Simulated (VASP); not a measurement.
# CoO (Fm-3m) in VASP: single point with LDA+U

Aim: the single point of CoO with LDA+U.

All numbers are computed with VASP 6.6.1; they aren't measurements. Logs are shortened: lines on timing, memory, paths and dates and some standing lists are left out, and cuts for length are marked.

## Step 1: The cell of the first run

The structure is cubic, space group Fm-3m (No. 225). The conventional cell has a = 4.263 Å, b = 4.263 Å, c = 4.263 Å, α = 90.00°, β = 90.00°, γ = 90.00°. Co (site symmetry m-3m) has 6 O at 2.13 Å within 2.8 Å. Within 2.8 Å of O (site symmetry m-3m) lie 6 Co at 2.13 Å.

## Step 2: Single point, LDA+U, collinear spin, ferromagnetic start

Contents of INCAR:

```
ALGO = Normal
EDIFF = 1E-6
ENCUT = 700
GGA_COMPAT = False
ISIF = 2
ISMEAR = 0
ISPIN = 2
LASPH = True
LCHARG = False
LDAU = True
LDAUJ = 0 0
LDAUL = 2 -1
LDAUPRINT = 1
LDAUTYPE = 2
LDAUU = 3 0
LMAXMIX = 4
LORBIT = 11
LREAL = False
LWAVE = False
MAGMOM = 2.5 0
NBANDS = 22
NELM = 200
PREC = Accurate
SIGMA = 0.3
```

Contents of KPOINTS:

```
k-points
0
Gamma
  10 10 10
```

Contents of POSCAR:

```
CoO
1.0
    0.0000000000      2.1315000000      2.1315000000
    2.1315000000      0.0000000000      2.1315000000
    2.1315000000      2.1315000000      0.0000000000
Co O
1 1
Direct
    0.0000000000      0.0000000000      0.0000000000
    0.5000000000      0.5000000000      0.5000000000
```

Potentials or basis: VASP PAW LDA potentials, release 64 (Co_sv, O).

Command:

```console
> cat potpaw_LDA.64/Co_sv/POTCAR potpaw_LDA.64/O/POTCAR > POTCAR
> mpirun -np 1 vasp_std > vasp.out
```

OUTCAR:

```text
EDIFF = 1E-6
   ENCUT = 700
   ISIF = 2
   ISMEAR = 0
   ISPIN = 2
   LASPH = True
   LORBIT = 11
   LREAL = False
   NELM = 200
   PREC = Accurate

 ion  position               nearest neighbor table
   1  0.000  0.000  0.000-   2 2.13   2 2.13   2 2.13   2 2.13   2 2.13   2 2.13
   2  0.500  0.500  0.500-   1 2.13   1 2.13   1 2.13   1 2.13   1 2.13   1 2.13

  LATTYP: Found a face centered cubic cell.
 ALAT       =     4.2630000000

  Lattice vectors:

 A1 = (   0.0000000000,   2.1315000000,   2.1315000000)
 A2 = (   2.1315000000,   0.0000000000,   2.1315000000)
 A3 = (   2.1315000000,   2.1315000000,   0.0000000000)

Analysis of symmetry for initial positions (statically):
=====================================================================
 Subroutine PRICEL returns:
 Original cell was already a primitive cell.

 Routine SETGRP: Setting up the symmetry group for a
 face centered cubic supercell.

 Subroutine GETGRP returns: Found 48 space group operations
 (whereof 48 operations were pure point group operations)
 out of a pool of 48 trial point group operations.

The static configuration has the point symmetry O_h .

Analysis of symmetry for dynamics (positions and initial velocities):
=====================================================================
 Subroutine PRICEL returns:
 Original cell was already a primitive cell.

 Routine SETGRP: Setting up the symmetry group for a
 face centered cubic supercell.

 Subroutine GETGRP returns: Found 48 space group operations
 (whereof 48 operations were pure point group operations)
 out of a pool of 48 trial point group operations.

The dynamic configuration has the point symmetry O_h .

Analysis of structural, dynamic, and magnetic symmetry:
=====================================================================
[... 168 lines left out ...]
 -0.0000  0.6049  0.0000  0.0000  0.0000
 -0.0000  0.0000  0.1170  0.0000  0.0000
  0.0000  0.0000  0.0000  0.6049  0.0000
  0.0000  0.0000  0.0000  0.0000  0.1170

 occupancies and eigenvectors

  o =  0.1170  v =  0.0000  0.0000  0.0000  0.0000  0.0000  0.0000  0.0000 -1.0000 -0.0000 -0.0002      0.0000  0.0000  0.0000  0.0000  0.0000  0.0000  0.0000  0.0000  0.0000  0.0000
  o =  0.1170  v =  0.0000  0.0000  0.0000  0.0000  0.0000  0.0000  0.0000  0.0002  0.0000 -1.0000      0.0000  0.0000  0.0000  0.0000  0.0000  0.0000  0.0000  0.0000  0.0000  0.0000
  o =  0.6049  v =  0.0000  0.0000  0.0000  0.0000  0.0000  0.0000 -0.9720 -0.0000 -0.2350 -0.0000      0.0000  0.0000  0.0000  0.0000  0.0000  0.0000  0.0000  0.0000  0.0000  0.0000
  o =  0.6049  v =  0.0000  0.0000  0.0000  0.0000  0.0000  0.0000 -0.2350 -0.0000  0.9720  0.0000      0.0000  0.0000  0.0000  0.0000  0.0000  0.0000  0.0000  0.0000  0.0000  0.0000
  o =  0.6049  v =  0.0000  0.0000  0.0000  0.0000  0.0000  1.0000  0.0000  0.0000  0.0000  0.0000      0.0000  0.0000  0.0000  0.0000  0.0000  0.0000  0.0000  0.0000  0.0000  0.0000
  o =  0.9200  v =  0.0000  0.6239 -0.0000 -0.7815 -0.0000  0.0000  0.0000  0.0000  0.0000  0.0000      0.0000  0.0000  0.0000  0.0000  0.0000  0.0000  0.0000  0.0000  0.0000  0.0000
  o =  0.9200  v =  1.0000  0.0000  0.0000  0.0000  0.0000  0.0000  0.0000  0.0000  0.0000  0.0000      0.0000  0.0000  0.0000  0.0000  0.0000  0.0000  0.0000  0.0000  0.0000  0.0000
  o =  0.9200  v =  0.0000 -0.7815 -0.0000 -0.6239  0.0000  0.0000  0.0000  0.0000  0.0000  0.0000      0.0000  0.0000  0.0000  0.0000  0.0000  0.0000  0.0000  0.0000  0.0000  0.0000
  o =  0.9503  v =  0.0000 -0.0000  0.0136 -0.0000 -0.9999  0.0000  0.0000  0.0000  0.0000  0.0000      0.0000  0.0000  0.0000  0.0000  0.0000  0.0000  0.0000  0.0000  0.0000  0.0000
  o =  0.9503  v =  0.0000  0.0000 -0.9999  0.0000 -0.0136  0.0000  0.0000  0.0000  0.0000  0.0000      0.0000  0.0000  0.0000  0.0000  0.0000  0.0000  0.0000  0.0000  0.0000  0.0000

 number of electron      23.0000015 magnetization       2.9802097

 Free energy of the ion-electron system (eV)
  ---------------------------------------------------
  ext. energy  EPLUGINS =         0.00000000
  ---------------------------------------------------
  free energy    TOTEN  =       -12.78966054 eV

  energy without entropy =      -12.64556095  energy(sigma->0) =      -12.71761074

 E-fermi :   8.2586     XC(G=0): -13.1848

 val. band max:        8.2576618231   @ k =  -0.4000   0.4000   0.1000
 cond. band min:       8.2605388846   @ k =   0.4000   0.2000   0.1000
 fundamental gap:      0.0028770615
 Fermi energy:         8.2585912408

 spin component 1

 k-point     1 :       0.0000    0.0000    0.0000
  band No.  band energies     occupation
      1     -87.3553      1.00000
      2     -51.1605      1.00000
      3     -51.1605      1.00000
      4     -51.1605      1.00000
      5     -11.3304      1.00000
      6       4.0284      1.00000
[... 1193 lines left out ...]
     21      38.2538      0.00000
     22      39.4550      0.00000

 [... further k-points ...]
[... 5 lines left out ...]
  --------------------------------------------------------------------------------------
  -------------------------------------------------------------------------------------
  Total       -2.0447638     -2.0447638     -2.0447638     -0.0000000      0.0000000      0.0000000
  in kB     -169.1483333   -169.1483333   -169.1483333     -0.0000000      0.0000000      0.0000000
  external PRESSURE =    -169.1483333 kB  Pullay stress =       0.0000000 kB

 VOLUME and BASIS-vectors are now :
 -----------------------------------------------------------------------------
  energy-cutoff  :      700.00
  volume of cell :       19.37
      direct lattice vectors                 reciprocal lattice vectors
     0.000000000  2.131500000  2.131500000    -0.234576589  0.234576589  0.234576589
     2.131500000  0.000000000  2.131500000     0.234576589 -0.234576589  0.234576589
     2.131500000  2.131500000  0.000000000     0.234576589  0.234576589 -0.234576589

 POSITION                                       TOTAL-FORCE (eV/Angst)
 -----------------------------------------------------------------------------------
      0.00000      0.00000      0.00000        -0.000000     -0.000000     -0.000000
      2.13150      2.13150      2.13150         0.000000      0.000000      0.000000
 -----------------------------------------------------------------------------------
    total drift:                                0.000000      0.000000      0.000000

  FREE ENERGIE OF THE ION-ELECTRON SYSTEM (eV)
  ---------------------------------------------------
  free  energy   TOTEN  =       -12.7896605371 eV

  energy  without entropy=      -12.6455609518  energy(sigma->0) =      -12.71761074

 total charge

# of ion       s       p       d       tot
------------------------------------------
    1        2.147   6.063   6.683  14.893
    2        1.535   3.423   0.000   4.959
--------------------------------------------------
tot          3.682   9.487   6.683  19.852

 magnetization (x)

# of ion       s       p       d       tot
------------------------------------------
    1        0.012   0.010   2.608   2.630
    2        0.027   0.244   0.000   0.270
--------------------------------------------------
tot          0.039   0.253   2.608   2.900
```

OSZICAR:

```text
N       E                     dE             d eps       ncg     rms          rms(c)
DAV:   1     0.256508960790E+03    0.25651E+03   -0.14311E+04  5564   0.332E+03
DAV:   2    -0.303319237124E+01   -0.25954E+03   -0.24607E+03  6258   0.761E+02
DAV:   3    -0.144584811809E+02   -0.11425E+02   -0.11333E+02  6022   0.130E+02
DAV:   4    -0.145524104096E+02   -0.93929E-01   -0.93888E-01  5068   0.101E+01
DAV:   5    -0.145554034865E+02   -0.29931E-02   -0.29930E-02  5642   0.195E+00    0.151E+01
DAV:   6    -0.131700723813E+02    0.13853E+01   -0.15932E+01  6456   0.880E+01    0.214E+01
DAV:   7    -0.127810273244E+02    0.38905E+00   -0.35352E+00  5744   0.515E+01    0.799E+00
DAV:   8    -0.127901713397E+02   -0.91440E-02   -0.16796E-01  5306   0.479E+00    0.454E+00
DAV:   9    -0.127914299692E+02   -0.12586E-02   -0.53843E-02  7694   0.413E+00    0.116E+00
DAV:  10    -0.127892490255E+02    0.21809E-02   -0.15145E-02  6552   0.265E+00    0.232E-01
DAV:  11    -0.127895526951E+02   -0.30367E-03   -0.19562E-03  6462   0.557E-01    0.114E-01
DAV:  12    -0.127896477195E+02   -0.95024E-04   -0.20472E-04  6222   0.218E-01    0.572E-02
DAV:  13    -0.127896619518E+02   -0.14232E-04   -0.44428E-05  6184   0.129E-01    0.129E-02
DAV:  14    -0.127896605519E+02    0.14000E-05   -0.72404E-06  5228   0.235E-02    0.652E-03
DAV:  15    -0.127896605371E+02    0.14802E-07   -0.78589E-07  3000   0.134E-02
   1 F= -.12789661E+02 E0= -.12717611E+02  d E =-.144100E+00  mag=     2.9803
```

Run time: 56 s. Hardware: 1 thread of AMD EPYC 7R13 (Zen 3), shared host; peak memory 0.15 GiB.

Results:

```
Free energy                                           : -12.7897 eV
Pressure                                              : -16.9 GPa
Band gap on the k mesh                                : zero (filled and empty bands overlap)
Net moment                                            : 2.98 μB per cell
Site moments                                          : Co +2.63; O +0.27 μB
Valence electrons inside the program's atomic spheres : Co 14.89; O 4.96
```

Eigenvalues of the final occupation matrices:
```tsv
site	spin	trace	eigenvalues
site 1 d	1	4.66	0.92 0.92 0.92 0.95 0.95
site 1 d	2	2.05	0.12 0.12 0.60 0.60 0.60
```

Caveat: the cell stands under tension; so wide a smearing shifts energies and pressures; a cell with one magnetic atom can't hold antiferromagnetic order, which such compounds often take. The state reached can hang on the start; a lower one may exist.
